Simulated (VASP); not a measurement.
# SiGe (buck sheet) in VASP: notebook

Runs on SiGe (buck sheet). Level: PBEsol. Tasks: single point.

Everything below comes from runs of VASP 6.6.1. Logs are shortened: lines on timing, memory, paths and dates and some standing lists are left out, and cuts for length are marked.

## (1) The cell of the first run

The cell holds a slab with vacuum, 2 atoms: a = 3.905 Å, b = 3.905 Å, c = 24.755 Å, α = 90.00°, β = 90.00°, γ = 120.00°.

## (2) Single point, PBEsol

INCAR

```
  PREC = Accurate
  ENCUT = 520
  EDIFF = 1E-6
  ISMEAR = 0
  SIGMA = 0.1
  LREAL = F
  LASPH = T
  NELM = 60
  ALGO = Normal
  ISIF = 2
  LWAVE = F
  LCHARG = F
  LDIPOL = T
  IDIPOL = 3
  DIPOL = 0.5 0.5 0.373
  GGA = PS
  NBANDS = 16
```

KPOINTS

```
Automatic mesh
0
Gamma
  12 12 1
```

POSCAR

```
SiGe
1.0
    3.9046774807     -0.0000003072      0.0000000000
   -1.9523384743      3.3815500455      0.0000000000
    0.0000000000      0.0000000000     24.7554158800
Si Ge
1 1
Direct
    0.3333333333      0.6666666667      0.3618440114
    0.6666666667      0.3333333333      0.3845667146
```

Potentials or basis: VASP PAW PBE potentials, release 64 (Si, Ge_d).

Run with:

```sh
$ cat potpaw_PBE.64/Si/POTCAR potpaw_PBE.64/Ge_d/POTCAR > POTCAR
$ mpirun -np 1 vasp_std > vasp.out
```

OUTCAR:

```text
PREC = Accurate
   ENCUT = 520
   EDIFF = 1E-6
   ISMEAR = 0
   LREAL = F
   LASPH = T
   NELM = 60
   ISIF = 2
   GGA = PS

 ion  position               nearest neighbor table
   1  0.333  0.667  0.362-   2 2.32   2 2.32   2 2.32
   2  0.667  0.333  0.385-   1 2.32   1 2.32   1 2.32

  LATTYP: Found a hexagonal cell.
 ALAT       =     3.9046774807
 C/A-ratio  =     6.3399387023

  Lattice vectors:

 A1 = (   3.9046774807,  -0.0000003072,   0.0000000000)
 A2 = (  -1.9523384743,   3.3815500455,   0.0000000000)
 A3 = (   0.0000000000,   0.0000000000,  24.7554158800)

Analysis of symmetry for initial positions (statically):
=====================================================================
 Subroutine PRICEL returns:
 Original cell was already a primitive cell.

 Routine SETGRP: Setting up the symmetry group for a
 hexagonal supercell.

 Subroutine GETGRP returns: Found  6 space group operations
 (whereof  6 operations were pure point group operations)
 out of a pool of 24 trial point group operations.

The static configuration has the point symmetry C_3v.

Analysis of symmetry for dynamics (positions and initial velocities):
=====================================================================
 Subroutine PRICEL returns:
 Original cell was already a primitive cell.

 Routine SETGRP: Setting up the symmetry group for a
 hexagonal supercell.

 Subroutine GETGRP returns: Found  6 space group operations
 (whereof  6 operations were pure point group operations)
 out of a pool of 24 trial point group operations.

The dynamic configuration has the point symmetry C_3v.

 Subroutine INISYM returns: Found  6 space group operations
 (whereof  6 operations are pure point group operations),
 and found     1 'primitive' translations

----------------------------------------------------------------------------------------

                                     Primitive cell

  volume of cell :     326.8671

  direct lattice vectors                    reciprocal lattice vectors
     3.904677481 -0.000000307  0.000000000     0.256103110  0.147861172  0.000000000
    -1.952338474  3.381550046  0.000000000     0.000000023  0.295722385  0.000000000
     0.000000000  0.000000000 24.755415880     0.000000000  0.000000000  0.040395201

  length of vectors
     3.904677481  3.904677481 24.755415880     0.295722385  0.295722385  0.040395201

  position of ions in fractional coordinates (direct lattice)
     0.333333333  0.666666667  0.361844011
     0.666666667  0.333333333  0.384566715

  ion indices of the primitive-cell ions
   primitive index   ion index
                 1           1
                 2           2

----------------------------------------------------------------------------------------

 KPOINTS: Automatic mesh

Automatic generation of k-mesh.
 Grid dimensions read from file:
 generate k-points for:   12   12    1

 Generating k-lattice:

  Cartesian coordinates                     Fractional coordinates (reciprocal lattice)
     0.021341926  0.012321764  0.000000000     0.083333333 -0.000000000  0.000000000
     0.000000002  0.024643532  0.000000000    -0.000000000  0.083333333  0.000000000
     0.000000000  0.000000000  0.040395201     0.000000000  0.000000000  1.000000000

  Length of vectors
     0.024643532  0.024643532  0.040395201

  Shift w.r.t. Gamma in fractional coordinates (k-lattice)
     0.000000000  0.000000000  0.000000000

 Subroutine IBZKPT returns following result:
 ===========================================

 Found     19 irreducible k-points:

 Following reciprocal coordinates:
            Coordinates               Weight
  0.000000  0.000000  0.000000      1.000000
  0.083333  0.000000  0.000000      6.000000
  0.166667  0.000000  0.000000      6.000000
  0.250000 -0.000000  0.000000      6.000000
  0.333333  0.000000  0.000000      6.000000
  0.416667  0.000000  0.000000      6.000000
[... 11 lines left out ...]
  0.333333  0.250000  0.000000     12.000000
  0.333333  0.333333  0.000000      2.000000
   k-points           NKPTS =     19   k-points in BZ     NKDIM =     19   number of bands    NBANDS=     16
   number of dos      NEDOS =    301   number of ions     NIONS =      2
   total plane-waves  NPLWV = 172800
   dimension x,y,z NGX =    30 NGY =   30 NGZ =  192
   dimension x,y,z NGXF=    60 NGYF=   60 NGZF=  384
   ions per type =               1   1
   NGX,Y,Z   is equivalent  to a cutoff of  12.77, 12.77, 12.89 a.u.
   NGXF,Y,Z  is equivalent  to a cutoff of  25.55, 25.55, 25.79 a.u.
 SYSTEM =  unknown system
   PREC   = accura    normal or accurate (medium, high low for compatibility)
   ISTART =      0    job   : 0-new  1-cont  2-samecut
   ICHARG =      2    charge: 1-file 2-atom 10-const
   ISPIN  =      1    spin polarized calculation?
   LNONCOLLINEAR =      F non collinear calculations
   LSORBIT =      F    spin-orbit coupling
   LASPH  =      T    aspherical Exc in radial PAW
   ENCUT  =  520.0 eV  38.22 Ry    6.18 a.u.   7.26  7.26 46.03*2*pi/ulx,y,z
   NELM   =     60;   NELMIN=  2; NELMDL= -5     # of ELM steps
   EDIFF  = 0.1E-05   stopping-criterion for ELM
   LREAL  =      F    real-space projection
   EDIFFG = 0.1E-04   stopping-criterion for IOM
   NSW    =      0    number of steps for IOM
   IBRION =     -1    ionic relax: 0-MD 1-quasi-New 2-CG
   NFREE  =      0    steps in history (QN), initial steepest desc. (CG)
   ISIF   =      2    stress and relaxation
   ISYM   =      2    0-nonsym 1-usesym 2-fastsym
   POTIM  = 0.5000    time-step for ionic-motion
   TEBEG  =    0.0;   TEEND  =   0.0 temperature during run
   PSTRESS=    0.0 pullay stress
   NELECT =      18.0000    total number of electrons
   NUPDOWN=      -1.0000    fix difference up-down
   EMIN   =  10.00;   EMAX   =-10.00  energy-range for DOS
   EFERMI =   0.00;   METHOD = LEGACY
   ISMEAR =     0;   SIGMA  =   0.10  broadening in eV -4-tet -1-fermi 0-gaus
   EFERMI_NEDOS =   21; number of points for ismear=-14 and -15
   IALGO  =     38    algorithm
   IMIX   =      4    mixing-type and parameters
     AMIX     =   0.40;   BMIX     =  1.00
     AMIX_MAG =   1.60;   BMIX_MAG =  1.00
  volume/ion in A,a.u.               =     163.43      1102.90
  Fermi-wavevector in a.u.,A,eV,Ry     =   0.622838  1.176994  5.278074  0.387927
  Thomas-Fermi vector in A             =   1.682835
   LORBIT       =      0    0 simple, 1 ext, 2 COOP (PROOUT), +10 PAW based schemes
   GGA     = PS    functional components
   LHFCALC =     F    Hartree Fock is set to
   AEXX    =    0.0000 exact exchange contribution
   IVDW    =     0    specifies the selected vdW correction
   LEPSILON=     F    determine dielectric tensor
   LRPA    =     F    only Hartree local field effects (RPA)
 non-spin polarized calculation
 Gauss-broadening in eV      SIGMA  =   0.10
  energy-cutoff  :      520.00
  volume of cell :      326.87
 maximum number of plane-waves:      8835
 NGX is ok and might be reduce to    30
   NGX = 15   NGY = 15   NGZ = 93

 dipolmoment           0.000000      0.000000      0.001262 electrons x Angstroem

 number of electron      17.9999990 magnetization

 dipolmoment           0.000000      0.000000     -0.004902 electrons x Angstroem

 Free energy of the ion-electron system (eV)
  ---------------------------------------------------
  ext. energy  EPLUGINS =         0.00000000
  ---------------------------------------------------
  free energy    TOTEN  =        -9.36212125 eV

  energy without entropy =       -9.36057172  energy(sigma->0) =       -9.36134649

 E-fermi :  -3.3023     XC(G=0):  -1.8225

 val. band max:       -3.3129028424   @ k =   0.3333   0.3333   0.0000
 cond. band min:      -3.2916102361   @ k =   0.3333   0.3333   0.0000
 fundamental gap:      0.0212926063
 Fermi energy:        -3.3022565394

 k-point     1 :       0.0000    0.0000    0.0000
  band No.  band energies     occupation
      1     -27.6698      2.00000
      2     -27.6392      2.00000
      3     -27.6392      2.00000
      4     -27.6017      2.00000
      5     -27.6017      2.00000
      6     -14.7161      2.00000
[... 8 lines left out ...]
     15       1.2873      0.00000
     16       1.8359      0.00000

 k-point     2 :       0.0833    0.0000    0.0000
  band No.  band energies     occupation
      1     -27.6693      2.00000
      2     -27.6394      2.00000
      3     -27.6391      2.00000
      4     -27.6018      2.00000
      5     -27.6011      2.00000
      6     -14.6359      2.00000
[... 8 lines left out ...]
     15       1.3715      0.00000
     16       1.8783      0.00000

 k-point     3 :       0.1667    0.0000    0.0000
  band No.  band energies     occupation
      1     -27.6681      2.00000
      2     -27.6402      2.00000
      3     -27.6390      2.00000
      4     -27.6020      2.00000
      5     -27.5994      2.00000
      6     -14.3974      2.00000
[... 8 lines left out ...]
     15       1.5951      0.00000
     16       1.9180      0.00000

 k-point     4 :       0.2500   -0.0000    0.0000
  band No.  band energies     occupation
      1     -27.6664      2.00000
      2     -27.6413      2.00000
      3     -27.6390      2.00000
      4     -27.6023      2.00000
      5     -27.5970      2.00000
      6     -14.0077      2.00000
[... 8 lines left out ...]
     15       2.3504      0.00000
     16       2.5805      0.00000
[... 229 lines left out ...]
 k-point    17 :       0.2500    0.2500    0.0000
  band No.  band energies     occupation
      1     -27.6628      2.00000
      2     -27.6427      2.00000
      3     -27.6396      2.00000
      4     -27.6008      2.00000
      5     -27.5946      2.00000
      6     -12.7170      2.00000
[... 8 lines left out ...]
     15       3.5915      0.00000
     16       3.7842      0.00000

 k-point    18 :       0.3333    0.2500    0.0000
  band No.  band energies     occupation
      1     -27.6620      2.00000
      2     -27.6428      2.00000
      3     -27.6399      2.00000
      4     -27.6000      2.00000
      5     -27.5947      2.00000
      6     -12.1903      2.00000
[... 8 lines left out ...]
     15       4.1057      0.00000
     16       4.4841      0.00000

 k-point    19 :       0.3333    0.3333    0.0000
  band No.  band energies     occupation
      1     -27.6617      2.00000
      2     -27.6428      2.00000
      3     -27.6401      2.00000
      4     -27.5991      2.00000
      5     -27.5953      2.00000
      6     -11.8966      2.00000
[... 8 lines left out ...]
     15       3.7539      0.00000
     16       3.9691      0.00000

------------------------ aborting loop because EDIFF is reached ----------------------------------------

 vacuum level on the upper side and lower side of the slab       (xc-potential included)        -0.040         0.025

  FORCE on cell =-STRESS in cart. coord.  units (eV):
  Direction    XX          YY          ZZ          XY          YZ          ZX
  --------------------------------------------------------------------------------------
  -------------------------------------------------------------------------------------
  Total       -0.0166923     -0.0166923     -0.0138561     -0.0000000      0.0000000     -0.0000000
  in kB       -0.0818194     -0.0818194     -0.0679171     -0.0000000      0.0000000     -0.0000000
  external PRESSURE =      -0.0771853 kB  Pullay stress =       0.0000000 kB

 VOLUME and BASIS-vectors are now :
 -----------------------------------------------------------------------------
  energy-cutoff  :      520.00
  volume of cell :      326.87
      direct lattice vectors                 reciprocal lattice vectors
     3.904677481 -0.000000307  0.000000000     0.256103110  0.147861172  0.000000000
    -1.952338474  3.381550046  0.000000000     0.000000023  0.295722385  0.000000000
     0.000000000  0.000000000 24.755415880     0.000000000  0.000000000  0.040395201

 POSITION                                       TOTAL-FORCE (eV/Angst)
 -----------------------------------------------------------------------------------
      0.00000      2.25437      8.95760        -0.000000      0.000000      0.007238
      1.95234      1.12718      9.52011         0.000000     -0.000000     -0.007238
 -----------------------------------------------------------------------------------
    total drift:                               -0.000000      0.000001      0.001421

  FREE ENERGIE OF THE ION-ELECTRON SYSTEM (eV)
  ---------------------------------------------------
  free  energy   TOTEN  =        -9.3621212507 eV

  energy  without entropy=       -9.3605717202  energy(sigma->0) =       -9.36134649

 vacuum level on the upper side and lower side of the slab         1.245         1.312
```

Wall time 2.4 min (1 thread of AMD EPYC 9R45 (Zen 5), shared host); peak memory 0.4 GiB.

What came out:

```yaml
Free_energy: -9.3621 eV
Largest_force: 0.007 eV/Å
Band_gap_on_the_k_mesh: 0.02 eV, direct
```

Forces on the atoms (eV/Å):
```
Si   0.000  0.000  0.007
Ge   0.000  0.000 -0.007
```

Caveat: the PAW data sets were made with another functional, which shifts forces and pressure a little.

## (3) Single point, PBEsol

INCAR

```
SYSTEM = SiGe
ALGO = Normal
DIPOL = 0.5 0.5 0.373
EDIFF = 1E-6
ENCUT = 520
GGA = PS
IDIPOL = 3
ISIF = 2
ISMEAR = 0
LASPH = .True.
LCHARG = .False.
LDIPOL = .True.
LREAL = .False.
LWAVE = .False.
NBANDS = 16
NELM = 80
PREC = Accurate
SIGMA = 0.1
```

KPOINTS

```
k-points
0
Gamma
  12 12 1
  0 0 0
```

POSCAR

```
SiGe
1.0
    3.9052940082     -0.0000003073      0.0000000000
   -1.9526467380      3.3820839740      0.0000000000
    0.0000000000      0.0000000000     24.7554158800
Si Ge
1 1
Direct
    0.3333333333      0.6666666667      0.3618523260
    0.6666666667      0.3333333333      0.3845584000
```

Potentials or basis: VASP PAW PBE potentials, release 64 (Si, Ge_d).

Run with:

```sh
$ cat potpaw_PBE.64/Si/POTCAR potpaw_PBE.64/Ge_d/POTCAR > POTCAR
$ mpirun -np 1 vasp_std > vasp.out
```

Wall time 2.7 min (1 thread of AMD EPYC 9R45 (Zen 5), shared host); peak memory 0.41 GiB.

It converged, with:

* Free energy: -9.3621 eV
* Largest force: 0.007 eV/Å
* Band gap on the k mesh: 0.02 eV, direct

Forces in eV/Å, atoms in the order of the input:
```
Si   0.000  0.000  0.007
Ge   0.000  0.000 -0.007
```

Levels at points of the mesh, in eV from the valence-band top:
```
           k point  band 7  band 8  band 9  band 10  band 11  band 12
(0.00, 0.00, 0.00)   -3.29   -0.83   -0.83     1.30     2.52     3.49
(0.50, 0.00, 0.00)   -7.29   -2.37   -1.09     0.67     1.36     5.62
```

Caveat: the PAW data sets were made with another functional, which shifts forces and pressure a little.
